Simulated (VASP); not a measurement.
Set up this calculation in VASP 6.6.1, as the native input.

```
Task                   : single point
Functional             : PBE
Potentials or basis    : VASP PAW PBE potentials, release 64 (Mn_pv, S)
Cutoff                 : 520 eV
k mesh                 : 10 × 10 × 10
Occupations            : gaussian, width 0.05 eV
Spin                   : no spin polarisation
Dipole correction      : no
Further INCAR settings : ALGO = Normal; EDIFF = 1e-06; NBANDS = 16
```

The structure of MnS (Browneite) lies in POSCAR:

```
MnS
1.0
    0.0000000000      2.4887531642      2.4887531642
    2.4887531642      0.0000000000      2.4887531642
    2.4887531642      2.4887531642      0.0000000000
Mn S
1 1
Direct
    0.0000000000      0.0000000000      0.0000000000
    0.2500000000      0.2500000000      0.2500000000
```

These files were run (other wordings do the same):

INCAR

```
SYSTEM = MnS
  PREC = Accurate
  ENCUT = 520
  EDIFF = 1E-6
  ISMEAR = 0
  SIGMA = 0.05
  LREAL = .FALSE.
  LASPH = .TRUE.
  NELM = 100
  ALGO = Normal
  ISIF = 2
  LWAVE = .FALSE.
  LCHARG = .TRUE.
  GGA = PE
  LELF = .TRUE.
  LVHAR = .TRUE.
  NBANDS = 16
```

KPOINTS

```
Automatic mesh
0
G
  10 10 10
  0 0 0
```

Potentials or basis: VASP PAW PBE potentials, release 64 (Mn_pv, S).

Launch:

```sh
$ cat potpaw_PBE.64/Mn_pv/POTCAR potpaw_PBE.64/S/POTCAR > POTCAR
$ mpirun -np 1 vasp_std > vasp.out
```

It gave:

| Property | Result |
| --- | --- |
| Pressure | 0.2 GPa |

Caveat: the run has no spin polarisation.

It took 65 s on 1 thread of AMD EPYC 7R13, on a shared host, peak memory 0.14 GiB.
